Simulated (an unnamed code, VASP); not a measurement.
**KRe3: VASP beside the unnamed code**

```
K Re
1.0
     3.10767    0.00000    0.00000
     0.00000    3.10767    0.00000
     0.00000    0.00000    8.72560
K Re
1 3
Direct
  0.00000 0.00000 0.50000
  0.50000 0.50000 0.16232
  0.50000 0.50000 0.83768
  0.00000 0.00000 0.00000
```

Alike in both runs: task relaxation of cell and atoms; functional PBE; k mesh 14 × 14 × 6; occupations gaussian, width 0.1 eV; no spin polarisation.

```csv
,VASP,unnamed code
version,VASP 6.6.1,unnamed code
potentials or method,"VASP PAW PBE potentials, release 64 (K_sv, Re)","scalar-relativistic, plane waves, PAW"
plane-wave cutoff (eV),600,420
valence electrons in the cell,30,54
```

|  | VASP | unnamed code | unnamed code less VASP |
| --- | --- | --- | --- |
| gap on the k mesh at the Fermi level, each at its own relaxed structure (eV) | none | none | - |
| relaxed volume (Å³/atom) | 21.20 | 21.20 | +0.001 |
| relaxed length of the cell vector where the two differ most in proportion (Å) | 8.633 | 8.648 | +0.0149 |

A gap of «none» marks a metal or a gap that the smearing closes. VASP's potentials hold 30 valence electrons a cell and the unnamed code's 54, so a difference there can come from the potentials and not from the codes.

Spin-orbit coupling is off throughout.

Time and hardware:

- unnamed code: 49 s of wall time on 1 thread of an Intel Xeon Platinum 8488C (Sapphire Rapids), started by `dft run input.yaml --threads 1 --pin off --max-ram 2560MiB --backend cpu --events-out ev --progress --plain --runs-dir out`.

Each time is that of a single run on a shared host, so it is rough. The unnamed code's time covers its whole relaxation, of 5 steps. The unnamed code was a development build. These times show the scale of the cost.
